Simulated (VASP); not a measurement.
A run of VASP 6.6.1 is set up as follows.

Contents of INCAR:

```
SYSTEM = MnO2
PREC = Accurate
ENCUT = 700
EDIFF = 1E-6
ISMEAR = -1
SIGMA = 0.05
LREAL = .False.
LASPH = .True.
NELM = 200
ALGO = Normal
ISIF = 2
LWAVE = .False.
LCHARG = .True.
ISPIN = 2
MAGMOM = -2.09 0 0
LORBIT = 11
LMAXMIX = 4
GGA = PE
LELF = .True.
LVHAR = .True.
NBANDS = 24
GGA_COMPAT = .False.
```

Contents of KPOINTS:

```
Automatic mesh
0
Gamma
  11 11 6
  0 0 0
```

Contents of POSCAR:

```
MnO2
1.0
    2.8565781804      0.0000000000      0.0000000000
   -1.4282890902      2.4738692722      0.0000000000
    0.0000000000      0.0000000000      4.6013740589
Mn O
1 2
Direct
    0.0000000000      0.0000000000      0.5000000000
    0.3333333333      0.6666666667      0.7062925700
    0.6666666667      0.3333333333      0.2937074300
```

Potentials or basis: VASP PAW PBE potentials, release 64 (Mn_sv, O).

The run is started by

```sh
$ cat potpaw_PBE.64/Mn_sv/POTCAR potpaw_PBE.64/O/POTCAR > POTCAR
$ mpirun -np 1 vasp_std > vasp.out
```

(1) Predict the net moment.

(2) What does it give for the band gap on the k mesh?

(3) What does it give for the site moments?

(4) What does it give for the pressure?

Answers

(1) -3.00 μB per cell.

(2) 0.83 eV (least direct gap 0.89 eV).

(3) Mn -2.72; O -0.04 μB.

(4) 4.3 GPa.

Caveat: the cell stands under pressure; a cell with one magnetic atom can't hold antiferromagnetic order, which such compounds often take.

Time and hardware: the PBE single point behind this (3 atoms in its input) took 4.4 min on one MPI rank of Intel Xeon Platinum 8259CL (Skylake/Cascade Lake). The host was shared, so the time is rough.
